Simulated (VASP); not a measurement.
# BAu (P-6m2) in VASP: single point with PBE

Aim: the single point of BAu with PBE.

Program: VASP 6.6.1. These are calculated values, not measurements. Logs are shortened: lines on timing, memory, paths and dates and some standing lists are left out, and cuts for length are marked.

## 1. The cell of the first run

It takes space group P-6m2 (No. 187, hexagonal). The conventional cell has a = 2.797 Å, b = 2.797 Å, c = 3.629 Å, α = 90.00°, β = 90.00°, γ = 120.00°. Within 3.2 Å of B (site symmetry -6m2) lie 6 Au at 2.43 Å and 6 B at 2.80 Å. Au (site symmetry -6m2) has 6 B at 2.43 Å and 6 Au at 2.80 Å within 3.2 Å.

The cell was generated, and may not be a known phase.

## 2. Single point, PBE

The input, INCAR:

```
ALGO = Normal
EDIFF = 1E-6
ENCUT = 500
GGA = PE
GGA_COMPAT = False
ISIF = 2
ISMEAR = 0
LASPH = True
LCHARG = False
LREAL = False
LWAVE = False
NBANDS = 14
NELM = 120
PREC = Accurate
SIGMA = 0.1
```

The input, KPOINTS:

```
k-points
0
Gamma
  9 9 6
```

The input, POSCAR:

```
BAu
1.0
    2.7968674000      0.0000000000      0.0000000000
   -1.3984337000      2.4221582200      0.0000000000
    0.0000000000      0.0000000000      3.6294685000
B Au
1 1
Direct
    0.0000000000      0.0000000000      0.0000000000
    0.3333333300      0.6666666700      0.5000000000
```

Potentials or basis: VASP PAW PBE potentials, release 64 (B, Au).

On the command line:

```console
cat potpaw_PBE.64/B/POTCAR potpaw_PBE.64/Au/POTCAR > POTCAR
mpirun -np 1 vasp_std > vasp.out
```

OUTCAR:

```text
EDIFF = 1E-6
   ENCUT = 500
   GGA = PE
   ISIF = 2
   ISMEAR = 0
   LASPH = True
   LREAL = False
   NELM = 120
   PREC = Accurate

 ion  position               nearest neighbor table
   1  0.000  0.000  0.000-   2 2.43   2 2.43   2 2.43   2 2.43   2 2.43   2 2.43
   2  0.333  0.667  0.500-   1 2.43   1 2.43   1 2.43   1 2.43   1 2.43   1 2.43

  LATTYP: Found a hexagonal cell.
 ALAT       =     2.7968674000
 C/A-ratio  =     1.2976905877

  Lattice vectors:

 A1 = (   2.7968674000,   0.0000000000,   0.0000000000)
 A2 = (  -1.3984337000,   2.4221582200,   0.0000000000)
 A3 = (   0.0000000000,   0.0000000000,   3.6294685000)

Analysis of symmetry for initial positions (statically):
=====================================================================
 Subroutine PRICEL returns:
 Original cell was already a primitive cell.

 Routine SETGRP: Setting up the symmetry group for a
 hexagonal supercell.

 Subroutine GETGRP returns: Found 12 space group operations
 (whereof 12 operations were pure point group operations)
 out of a pool of 24 trial point group operations.

The static configuration has the point symmetry D_3h.

Analysis of symmetry for dynamics (positions and initial velocities):
=====================================================================
 Subroutine PRICEL returns:
 Original cell was already a primitive cell.

 Routine SETGRP: Setting up the symmetry group for a
 hexagonal supercell.

 Subroutine GETGRP returns: Found 12 space group operations
 (whereof 12 operations were pure point group operations)
 out of a pool of 24 trial point group operations.

The dynamic configuration has the point symmetry D_3h.

 Subroutine INISYM returns: Found 12 space group operations
 (whereof 12 operations are pure point group operations),
 and found     1 'primitive' translations

----------------------------------------------------------------------------------------

                                     Primitive cell

  volume of cell :      24.5877

  direct lattice vectors                    reciprocal lattice vectors
     2.796867400  0.000000000  0.000000000     0.357542871  0.206427473  0.000000000
    -1.398433700  2.422158220  0.000000000     0.000000000  0.412854946  0.000000000
     0.000000000  0.000000000  3.629468500     0.000000000  0.000000000  0.275522435

  length of vectors
     2.796867400  2.796867401  3.629468500     0.412854946  0.412854946  0.275522435

[... 90 lines left out ...]
   PSTRESS=    0.0 pullay stress
   NELECT =      14.0000    total number of electrons
   NUPDOWN=      -1.0000    fix difference up-down
   EMIN   =  10.00;   EMAX   =-10.00  energy-range for DOS
   EFERMI =   0.00;   METHOD = LEGACY
   ISMEAR =     0;   SIGMA  =   0.10  broadening in eV -4-tet -1-fermi 0-gaus
   EFERMI_NEDOS =   21; number of points for ismear=-14 and -15
   IALGO  =     38    algorithm
   IMIX   =      4    mixing-type and parameters
     AMIX     =   0.40;   BMIX     =  1.00
     AMIX_MAG =   1.60;   BMIX_MAG =  1.00
  volume/ion in A,a.u.               =      12.29        82.96
  Fermi-wavevector in a.u.,A,eV,Ry     =   1.356891  2.564153 25.050419  1.841154
  Thomas-Fermi vector in A             =   2.483856
   LORBIT       =      0    0 simple, 1 ext, 2 COOP (PROOUT), +10 PAW based schemes
   GGA     = PE    functional components
   LHFCALC =     F    Hartree Fock is set to
   AEXX    =    0.0000 exact exchange contribution
   IVDW    =     0    specifies the selected vdW correction
   LEPSILON=     F    determine dielectric tensor
   LRPA    =     F    only Hartree local field effects (RPA)
 non-spin polarized calculation
 Gauss-broadening in eV      SIGMA  =   0.10
  energy-cutoff  :      500.00
  volume of cell :       24.59
 maximum number of plane-waves:       634
   NGX = 11   NGY = 11   NGZ = 13

 number of electron      13.9999999 magnetization

 Free energy of the ion-electron system (eV)
  ---------------------------------------------------
  ext. energy  EPLUGINS =         0.00000000
  ---------------------------------------------------
  free energy    TOTEN  =        -7.42672242 eV

  energy without entropy =       -7.42219039  energy(sigma->0) =       -7.42445640

 E-fermi :   9.7541     XC(G=0): -12.5293

 val. band max:        9.6501754194   @ k =   0.3333   0.0000   0.0000
 cond. band min:       9.7601822186   @ k =   0.2222   0.2222   0.1667
 fundamental gap:      0.1100067992
 Fermi energy:         9.7541498624

 k-point     1 :       0.0000    0.0000    0.0000
  band No.  band energies     occupation
      1      -3.3290      2.00000
      2       1.6101      2.00000
      3       3.5714      2.00000
      4       3.5714      2.00000
      5       5.3621      2.00000
      6       5.3621      2.00000
      7       6.8942      2.00000
      8      13.6838      0.00000
      9      14.8197      0.00000
     10      14.8197      0.00000
     11      21.6740      0.00000
     12      25.4914      0.00000
     13      25.4914      0.00000
     14      26.1700      0.00000
[... 377 lines left out ...]
      1       1.6478      2.00000
      2       2.6397      2.00000
      3       2.7983      2.00000
      4       2.9272      2.00000
      5       3.6823      2.00000
      6       7.8546      2.00000
      7       8.3405      2.00000
      8       8.4773      2.00000
      9      13.5839      0.00000
     10      16.0312      0.00000
     11      17.9690      0.00000
     12      20.2214      0.00000
     13      23.9847      0.00000
     14      24.8667      0.00000

 [... further k-points ...]

------------------------ aborting loop because EDIFF is reached ----------------------------------------

  FORCE on cell =-STRESS in cart. coord.  units (eV):
  Direction    XX          YY          ZZ          XY          YZ          ZX
  --------------------------------------------------------------------------------------
  -------------------------------------------------------------------------------------
  Total        2.8677695      2.8677695     -2.0739605     -0.0000000      0.0000000     -0.0000000
  in kB      186.8690613    186.8690614   -135.1430292     -0.0000000      0.0000000     -0.0000000
  external PRESSURE =      79.5316978 kB  Pullay stress =       0.0000000 kB

 VOLUME and BASIS-vectors are now :
 -----------------------------------------------------------------------------
  energy-cutoff  :      500.00
  volume of cell :       24.59
      direct lattice vectors                 reciprocal lattice vectors
     2.796867400  0.000000000  0.000000000     0.357542871  0.206427473  0.000000000
    -1.398433700  2.422158220  0.000000000     0.000000000  0.412854946  0.000000000
     0.000000000  0.000000000  3.629468500     0.000000000  0.000000000  0.275522435

 POSITION                                       TOTAL-FORCE (eV/Angst)
 -----------------------------------------------------------------------------------
      0.00000      0.00000      0.00000         0.000000      0.000000      0.000000
     -0.00000      1.61477      1.81473        -0.000000      0.000000      0.000000
 -----------------------------------------------------------------------------------
    total drift:                                0.000004     -0.000002      0.000000

  FREE ENERGIE OF THE ION-ELECTRON SYSTEM (eV)
  ---------------------------------------------------
  free  energy   TOTEN  =        -7.4267224222 eV

  energy  without entropy=       -7.4221903862  energy(sigma->0) =       -7.42445640
```

OSZICAR:

```text
N       E                     dE             d eps       ncg     rms          rms(c)
DAV:   1     0.556315482678E+02    0.55632E+02   -0.72529E+03  1352   0.943E+02
DAV:   2    -0.764722330699E+01   -0.63279E+02   -0.58388E+02  1698   0.194E+02
DAV:   3    -0.873843709788E+01   -0.10912E+01   -0.10880E+01  1608   0.243E+01
DAV:   4    -0.874177372535E+01   -0.33366E-02   -0.33365E-02  1596   0.154E+00
DAV:   5    -0.874179818309E+01   -0.24458E-04   -0.24457E-04  1626   0.139E-01    0.151E+01
DAV:   6    -0.755464169300E+01    0.11872E+01   -0.76982E+00  1512   0.229E+01    0.116E+01
DAV:   7    -0.744409366540E+01    0.11055E+00   -0.39594E-01  1482   0.565E+00    0.628E+00
DAV:   8    -0.742953958304E+01    0.14554E-01   -0.28474E-02  1554   0.133E+00    0.517E-01
DAV:   9    -0.742679626206E+01    0.27433E-02   -0.80233E-03  1488   0.792E-01    0.128E-01
DAV:  10    -0.742672575837E+01    0.70504E-04   -0.58491E-04  1590   0.177E-01    0.527E-02
DAV:  11    -0.742672327186E+01    0.24865E-05   -0.31585E-05  1452   0.440E-02    0.151E-02
DAV:  12    -0.742672242220E+01    0.84965E-06   -0.13589E-06  1534   0.881E-03
   1 F= -.74267224E+01 E0= -.74244564E+01  d E =-.453204E-02
```

stdout:

```text
POSCAR found type information on POSCAR B Au
 POSCAR found :  2 types and       2 ions
 scaLAPACK will be used
 LDA part: xc-table for (Slater+PW92), standard interpolation
 POSCAR, INCAR and KPOINTS ok, starting setup
 FFT: planning ... GRIDC
 FFT: planning ... GRID_SOFT
 FFT: planning ... GRID
 WAVECAR not read
 entering main loop
```

Run time: 18 s. Hardware: 1 thread of Intel Xeon 8481C, shared host; peak memory 0.14 GiB.

What came out:

| Quantity | Value |
| --- | --- |
| Free energy | -7.4267 eV |
| Pressure | 8.0 GPa |
| Band gap on the k mesh | zero (bands 7 and 8 overlap by 2.08 eV) |

Levels at points of the mesh, in eV from the Fermi level:
```tsv
k point	band 3	band 4	band 5	band 6	band 7	band 8	band 9	band 10	band 11	band 12
(0.00, 0.00, 0.00)	-6.18	-6.18	-4.39	-4.39	-2.86	3.93	5.07	5.07	11.92	15.74
(0.00, 0.00, 0.50)	-6.06	-6.06	-5.77	-4.71	-4.71	5.03	5.03	8.57	13.02	15.84
```

Caveat: the stress differs along the axes, from -14 to 19 GPa; spin-orbit coupling is left out, which moves the levels of the heavy elements.

The gap in the log of VASP goes by the Fermi energy; the results here count the filled bands.